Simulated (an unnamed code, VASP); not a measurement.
AgPdS3 in VASP and in the unnamed code

```
Ag Pd S
1.0
     4.77552    0.00000    0.00000
     0.00000    4.77552    0.00000
     0.00000    0.00000    4.77552
Ag Pd S
1 1 3
Direct
  0.50000 0.50000 0.50000
  0.00000 0.00000 0.00000
  0.00000 0.50000 0.50000
  0.50000 0.00000 0.50000
  0.50000 0.50000 0.00000
```

Alike in both runs: functional PBE; k mesh 4 × 4 × 4; occupations gaussian, width 0.1 eV; no spin polarisation.

The unnamed code relaxed the structure, and its values are those at the end. VASP's run is a single point on that final structure, the one shown.

|  | VASP | unnamed code |
| --- | --- | --- |
| version | VASP 6.6.1 | unnamed code |
| potentials or method | VASP PAW PBE potentials, release 64 (Ag, Pd, S) | scalar-relativistic, plane waves, PAW |
| plane-wave cutoff (eV) | 520 | 420 |
| valence electrons in the cell | 39 | 55 |

```csv
,VASP,unnamed code,unnamed code less VASP
gap on the k mesh at the Fermi level (eV),none,none,-
pressure (GPa),-0.1,0.1,+0.16
```

A gap of «none» marks a metal or a gap that the smearing closes. The functional is the same, so the differences come from potentials, cutoffs and numerics. VASP's potentials hold 39 valence electrons a cell and the unnamed code's 55, so a difference there can come from the potentials and not from the codes.

Time and hardware:

- unnamed code: 11 s of wall time on 1 thread of a virtual AMD Turin (Zen 5), started by `dft run input.yaml --threads 1 --pin off --max-ram 2560MiB --backend cpu --events-out ev --progress --plain --runs-dir out`.

Each time is that of a single run on a host shared with other jobs, which can slow it. The unnamed code's time covers its whole relaxation, of 5 steps. The unnamed code was a development build. These times show the scale of the cost.
